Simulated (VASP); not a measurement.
A run of VASP 6.6.1 is set up as follows.

Contents of INCAR:

```
PREC     = Accurate       # precision mode
ENCUT    = 600            # plane-wave cutoff, eV
EDIFF    = 1E-6           # SCF threshold, eV
ISMEAR   = 0              # smearing method
SIGMA    = 0.1            # smearing width, eV
LREAL    = F              # projectors in reciprocal space
LASPH    = T              # aspherical terms in the spheres
NELM     = 120            # most SCF steps
ALGO     = Normal         # electronic algorithm
ISIF     = 2              # what is computed and relaxed
LWAVE    = F              # write WAVECAR
LCHARG   = F              # write CHGCAR
GGA      = PE             # functional
NBANDS   = 16             # bands
GGA_COMPAT= F
```

Contents of KPOINTS:

```
regular mesh
0
Gamma
  6 6 6
```

The input POSCAR:

```
BiC
1.0
    0.0000000000      2.5705217306      2.5705217306
    2.5705217306      0.0000000000      2.5705217306
    2.5705217306      2.5705217306      0.0000000000
Bi C
1 1
Direct
    0.0000000000      0.0000000000      0.0000000000
    0.5000000000      0.5000000000      0.5000000000
```

Potentials or basis: VASP PAW PBE potentials, release 64 (Bi_d, C).

Launch:

```console
$ cat potpaw_PBE.64/Bi_d/POTCAR potpaw_PBE.64/C/POTCAR > POTCAR
$ mpirun -np 1 vasp_std > vasp.out
```

**Question.** Estimate the pressure.

**Answer.** 0.0 GPa.

**Question.** Predict the band gap on the k mesh.

**Answer.** Zero (an odd number of electrons rules out a gap without spin polarisation).

Caveat: spin-orbit coupling is left out, which moves the levels of the heavy elements; an odd number of electrons without spin polarisation forces a metal; a magnetic or distorted state may lie lower.

Time and hardware: the PBE single point behind this (2 atoms in its input) took 14 s on one MPI rank of Intel Xeon 8259CL. The host was shared, so the time is rough.
